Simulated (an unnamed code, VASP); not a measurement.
# InAs: VASP beside the unnamed code

```
In As
1.0
     0.02663    3.04008    3.01345
     3.04008    0.02663    3.01345
     3.06671    3.06671    0.00000
In As
1 1
Direct
  0.00157 0.00157 0.99843
  0.24843 0.24843 0.25157
```

Alike in both runs: task single point; functional PBEsol; k mesh 10 × 10 × 10; occupations gaussian, width 0.01 eV; no spin polarisation.

|  | VASP | unnamed code |
| --- | --- | --- |
| version | VASP 6.6.1 | unnamed code |
| potentials or method | VASP PAW PBE potentials, release 64 (In_d, As) | scalar-relativistic, plane waves, PAW |
| plane-wave cutoff (eV) | 500 | 600 |
| valence electrons in the cell | 18 | 28 |

VASP gave:

```
gap on the k mesh at the Fermi level (eV)                     : 0.02
least direct gap on the mesh (eV)                             : 0.02
pressure (GPa)                                                : 0.8
traceless stress, the component that is largest in VASP (GPa) : -0.61
```

Q: What did the unnamed code give for the same quantities?

A: gap on the k mesh at the Fermi level (eV): 0.02; least direct gap on the mesh (eV): 0.02; pressure (GPa): 0.7; traceless stress, the component that is largest in VASP (GPa): -0.61.

VASP's potentials were made for PBE, not for PBEsol, and the unnamed code warns of the same on its side. VASP's potentials hold 18 valence electrons a cell and the unnamed code's 28, so a difference there can come from the potentials and not from the codes.

Time and hardware:

- unnamed code: 13 s of wall time on 3 threads of an Intel Xeon at 2.3 GHz, started by `dft run input.yaml --threads 3 --pin off --max-ram 6144MiB --backend cpu --events-out ev --progress --plain --runs-dir out`.

Each time is that of a single run on a shared host, so it is rough. A run may also have computed things that aren't shown. The unnamed code was a development build. These times show the scale of the cost.
